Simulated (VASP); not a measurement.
Runs of VASP 6.6.1 on LiCl. The structure is that of space group Fm-3m (No. 225), or close to it. The cells are those of the table. 

| cell | gap on the mesh (eV) | pressure (GPa) |
| --- | --- | --- |
| a = 3.490 Å, angles 60.0°, 2 atoms | 6.87 | 5.2 |
| a = 3.554 Å, angles 60.0°, 2 atoms | (b) | 2.6 |
| a = 3.615 Å, angles 60.0°, 2 atoms | (a) | 0.7 |
| a = 3.674 Å, angles 60.0°, 2 atoms | 6.12 | -0.9 |

Alike in all rows: task single point; level PBE; potentials or basis VASP PAW PBE potentials, release 64 (Li_sv, Cl); no spin polarisation; k mesh 6 × 6 × 6; cutoff (eV) 750; smearing gaussian 0.01 eV.

Problem. Fill in the values left out.

Solution. (a) 6.39; (b) 6.70.

Caveats: the cell stands under pressure (at least some runs).

A k mesh can miss the band edges.

Run times: 4 timed runs behind this (PBE single point; inputs of 2 atoms) took 13 to 25 s of wall time each, on one MPI rank of Intel Xeon 8259CL. Launch command: `mpirun -np 1 vasp_std > vasp.out`. The hosts were shared with other jobs, which can slow a run.
